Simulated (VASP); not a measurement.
InGaP2:

```
CELL_PARAMETERS angstrom
2.02680 1.17017 6.64456
-2.02680 1.17017 6.64456
0.00000 -2.34034 6.64456
ATOMIC_POSITIONS crystal
Ga 0.99978 0.99978 0.99978
In 0.49949 0.49949 0.49949
P 0.37024 0.37024 0.37024
P 0.88049 0.88049 0.88049
```

```yaml
Program: VASP 6.6.1
Task: relaxation of cell and atoms
Functional: r2SCAN
Potentials_or_basis: VASP PAW PBE potentials, release 64 (Ga_d, In_d, P)
Cutoff: 600 eV
k_mesh: 6 × 6 × 6
Occupations: fermi-dirac, width 0.02 eV
Spin: no spin polarisation
```

At the start: pressure -2.1 GPa; volume 23.64 Å³/atom.

Q: How do energy, volume and symmetry change on relaxing?

A: Over 10 steps the energy falls by 4.7 meV/atom and the volume is 22.95 Å³/atom (-2.9 %); space group R3m (No. 160, to 0.1 Å) before and after.

Step by step:
| step | energy change (eV) | largest force (eV/Å) | pressure (GPa) | volume (Å³) |
| --- | --- | --- | --- | --- |
| 1 | 0.0000 | 0.0523 | -2.10 | 94.55 |
| 2 | -0.0128 | 0.0630 | 1.31 | 90.37 |
| 3 | -0.0186 | 0.0283 | 0.00 | 91.82 |
| 4 | -0.0187 | 0.0154 | 0.02 | 91.81 |
| 5 | -0.0187 | 0.0120 | 0.02 | 91.80 |
| 6 | -0.0187 | 0.0091 | 0.03 | 91.79 |
| 7 | -0.0187 | 0.0126 | 0.02 | 91.79 |
| 8 | -0.0187 | 0.0097 | -0.02 | 91.84 |
| 9 | -0.0187 | 0.0053 | 0.01 | 91.81 |
| 10 | -0.0187 | 0.0048 | 0.01 | 91.81 |

Final structure:
```
CELL_PARAMETERS angstrom
2.00701 1.15875 6.57987
-2.00701 1.15875 6.57987
0.00000 -2.31750 6.57987
ATOMIC_POSITIONS crystal
Ga 0.99979 0.99979 0.99979
In 0.49946 0.49946 0.49946
P 0.37012 0.37012 0.37012
P 0.88063 0.88063 0.88063
```

Caveat: the PAW data sets were made with another functional, which shifts forces and pressure a little; spin-orbit coupling is left out, which moves the levels of the heavy elements.

Time and hardware: the r2SCAN cell relaxation behind this (4 atoms in its input) took 43 min of wall time on one MPI rank of Intel Xeon 6975P-C (Granite Rapids). Command: `mpirun -np 1 vasp_std > vasp.out`. The host was shared, so the time is rough.
